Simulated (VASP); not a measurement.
# CdTe: single point with PBE+D3(BJ)

The system is CdTe, a slab with vacuum.

```
CELL_PARAMETERS angstrom
4.67955 0.00000 0.00000
-2.33977 4.05261 0.00000
0.00000 0.00000 17.82995
ATOMIC_POSITIONS crystal
Cd 0.33333 0.66667 0.25406
Te 0.66667 0.33333 0.22434
```

```json
{
 "Program": "VASP 6.6.1",
 "Task": "single point",
 "Functional": "PBE",
 "Dispersion": "D3(BJ)",
 "Potentials or basis": "VASP PAW PBE potentials, release 64 (Cd, Te)",
 "Cutoff": "400 eV",
 "k mesh": "6 × 6 × 1",
 "Occupations": "gaussian, width 0.05 eV",
 "Spin": "no spin polarisation"
}
```

The largest force is 0.014 eV/Å. The band gap on the k mesh is 1.28 eV and the dispersion energy per atom is -0.151 eV.

Forces on the atoms (eV/Å):
```
Cd   0.000  0.000  0.014
Te   0.000  0.000 -0.014
```

Levels at points of the mesh, in eV from the valence-band top:
| k point | band 5 | band 6 | band 7 | band 8 | band 9 | band 10 | band 11 | band 12 | band 13 | band 14 |
| --- | --- | --- | --- | --- | --- | --- | --- | --- | --- | --- |
| (0.00, 0.00, 0.00) | -7.76 | -7.59 | -1.35 | 0.00 | 0.00 | 1.28 | 4.09 | 5.32 | 5.38 | 5.38 |
| (0.50, 0.00, 0.00) | -7.75 | -7.31 | -3.69 | -1.08 | -0.34 | 2.55 | 3.59 | 6.22 | 6.79 | 7.29 |

Run time: 54 s on 1 thread of Intel Xeon 8481C (shared host), peak memory 0.35 GiB.

Caveat: spin-orbit coupling is left out, which moves the levels of the heavy elements.
